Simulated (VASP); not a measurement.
# MgO: single point with PBE

MgO:

```xyz
2
Lattice="0.0000 2.1268 2.1268 2.1268 0.0000 2.1268 2.1268 2.1268 0.0000" Properties=species:S:1:pos:R:3 pbc="T T T"
Mg    0.0000    0.0000    0.0000
O     2.1268    2.1268    2.1268
```

```
Program                : VASP 6.6.1
Task                   : single point
Functional             : PBE
Potentials or basis    : VASP PAW PBE potentials, release 64 (Mg, O)
Cutoff                 : 600 eV
k mesh                 : 11 × 11 × 11
Occupations            : fermi-dirac, width 0.01 eV
Spin                   : no spin polarisation
Dipole correction      : no
Further INCAR settings : ALGO = Normal; EDIFF = 1e-06; NBANDS = 11
```

```yaml
Pressure: -1.0 GPa
Band_gap_on_the_k_mesh: 4.45 eV
```

Levels at points of the mesh, in eV from the valence-band top:
```
           k point  band 1  band 2  band 3  band 4  band 5  band 6  band 7  band 8
(0.00, 0.00, 0.00)  -17.11    0.00    0.00    0.00    4.45   15.63   15.63   15.63
```

It took 11 s on 1 thread of Intel Xeon 8259CL, on a shared host, peak memory 0.15 GiB.
